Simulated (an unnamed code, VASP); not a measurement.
## ZnSeS: VASP beside the unnamed code

File INCAR:

```
SYSTEM = ZnSeS
ALGO = Normal
EDIFF = 1E-7
EDIFFG = -0.01
ENCUT = 600
GGA = PE
IBRION = 2
ISIF = 3
ISMEAR = 0
KPAR = 4
LASPH = .TRUE.
LCHARG = .FALSE.
LREAL = .FALSE.
LWAVE = .FALSE.
NELM = 100
NSW = 100
PREC = Accurate
SIGMA = 0.02
```

File KPOINTS:

```
k-points
0
G
  8 6 4
  0 0 0
```

File POSCAR:

```
ZnSeS
1.0
    4.0113162531      0.0000000000      0.0000000000
   -1.8501367743      4.9862344706      0.0000000000
   -0.9014048400     -2.4445022849      7.6466680045
Zn Se S
2 2 2
Direct
    0.5109204362      0.0242041232      0.9570036173
    0.9634419310      0.5785807380      0.4392459587
    0.0095478159      0.5112908655      0.1355814357
    0.5307420593      0.9705362131      0.6490218663
    0.0036436159      0.9069029469      0.0784107000
    0.4817041417      0.5084851132      0.5740697553
```

Input for the unnamed code:

```yaml
crystal:
  lattice:
    - [4.0113162531, 0.0, 0.0]
    - [-1.8501367743, 4.9862344706, 0.0]
    - [-0.90140484, -2.4445022849, 7.6466680045]
  atoms:
    - { symbol: Zn, position: [0.5109204362, 0.0242041232, 0.9570036173] }
    - { symbol: Zn, position: [0.963441931, 0.578580738, 0.4392459587] }
    - { symbol: Se, position: [0.0095478159, 0.5112908655, 0.1355814357] }
    - { symbol: Se, position: [0.5307420593, 0.9705362131, 0.6490218663] }
    - { symbol: S, position: [0.0036436159, 0.9069029469, 0.0784107] }
    - { symbol: S, position: [0.4817041417, 0.5084851132, 0.5740697553] }
basis:
  ecutwfc: 420
kpoints:
  mp_grid: { grid: [8, 6, 4] }
hamiltonian:
  xc: pbe
scf:
  occupations: { method: gaussian, width: 0.02 }
output:
  forces: true
  stress: true
  eigenvalues: true
relax:
  adjacent_minimum: "off"
  f_tol: 0.01
  max_steps: 80
  cell: { stress_tol: 0.05 }
```

Change from the starting cell: the structure that the rattled cell fell into.

Alike in both runs: task relaxation of cell and atoms; functional PBE; k mesh 8 × 6 × 4; occupations gaussian, width 0.02 eV; no spin polarisation.

|  | VASP | unnamed code |
| --- | --- | --- |
| version | VASP 6.6.1 | unnamed code |
| potentials or method | VASP PAW PBE potentials, release 64 (Zn, Se, S) | scalar-relativistic, plane waves, PAW |
| plane-wave cutoff (eV) | 600 | 420 |
| valence electrons in the cell | 48 | 68 |

VASP gave:

```
gap on the k mesh at the Fermi level, each at its own relaxed structure (eV)  : 0.84
relaxed volume (Å³/atom)                                                      : 25.41
relaxed length of the cell vector where the two differ most in proportion (Å) : 5.256
```

Question: What did the unnamed code give for the same quantities?

Answer: gap on the k mesh at the Fermi level, each at its own relaxed structure (eV): 0.82; relaxed volume (Å³/atom): 25.35; relaxed length of the cell vector where the two differ most in proportion (Å): 5.247.

VASP's potentials hold 48 valence electrons a cell and the unnamed code's 68, so a difference there can come from the potentials and not from the codes.

How long it took:

|  | VASP | unnamed code |
| --- | --- | --- |
| wall time | not given | 191 s |
| run on | 4 cores (one MPI rank each) | 1 thread |
| processor | virtual AMD Turin | Intel Xeon Gold 6455B (Sapphire Rapids) |
| launch command | `mpirun -np 4 vasp_std > vasp.out` | `dft run input.yaml --threads 1 --pin off --max-ram 2560MiB --backend cpu --events-out ev --progress --plain --runs-dir out` |

Each time is that of a single run on a host shared with other jobs, which can slow it. The unnamed code's time covers its whole relaxation, of 6 steps. The unnamed code was a development build. These times show the scale of the cost.
